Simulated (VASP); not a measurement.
Crystal: SmO2.

```
Sm O
1.0
     3.04695    0.00000    0.00000
    -1.52348    2.63874    0.00000
     0.00000    0.00000    4.65218
Sm O
1 2
Cartesian
  0.0000 0.0000 0.0000
  1.5235 0.8796 1.2277
  0.0000 1.7592 3.4245
```

The cell was generated, and may not be a known phase.

| Property | Result |
| --- | --- |
| Program | VASP 6.6.1 |
| Task | relaxation of cell and atoms |
| Functional | PBE |
| Potentials or basis | VASP PAW PBE potentials, release 64 (Sm_3, O), 4f in core |
| Cutoff | 600 eV |
| k mesh | 6 × 6 × 4 |
| Occupations | gaussian, width 0.1 eV |
| Spin | no spin polarisation |

At the start: pressure 59.1 GPa; volume 12.47 Å³/atom.

Q: How do energy, volume and symmetry change on relaxing?

A: Over 11 steps the energy falls by 1026.6 meV/atom and the volume is 16.16 Å³/atom (+29.6 %); space group P-3m1 (No. 164, to 0.1 Å) before and after.

The path:
```
step  energy change (eV)  largest force (eV/Å)  pressure (GPa)  volume (Å³)
   1              0.0000                1.6511           59.07        37.40
   2             -0.6676                3.0235          -23.26        67.40
   3             -2.3204                2.1305           -4.40        50.88
   4             -2.3228                2.0876           -3.70        50.57
   5             -2.9228                1.0753           -4.11        50.55
   6             -3.0395                0.4765           -5.14        50.27
   7             -3.0282                0.3933            7.02        46.42
   8             -3.0784                0.0954            0.09        48.42
   9             -3.0784                0.0872            0.21        48.38
  10             -3.0793                0.0540            0.17        48.42
  11             -3.0798                0.0110            0.13        48.47
```

Final structure:
```xyz
3
Lattice="3.6754 0.0000 0.0000 -1.8377 3.1830 0.0000 0.0000 0.0000 4.1436" Properties=species:S:1:pos:R:3 pbc="T T T"
Sm    0.0000    0.0000    4.1436
O     1.8377    1.0610    0.9834
O     0.0000    2.1220    3.1602
```

Caveat: the k points lie up to 0.38 Å⁻¹ apart in the final cell, too coarse for converged energies and pressures of a metal; the volume moved by over 15 % at a fixed basis, so the end points are rough; an odd number of electrons without spin polarisation forces a metal; a magnetic or distorted state may lie lower; the run has no spin polarisation.

The PBE cell relaxation behind this (3 atoms in its input) took 72 s (wall time) on one MPI rank of AMD EPYC 9R45 (Zen 5). Command: `mpirun -np 1 vasp_std > vasp.out`. The host was shared with other jobs.
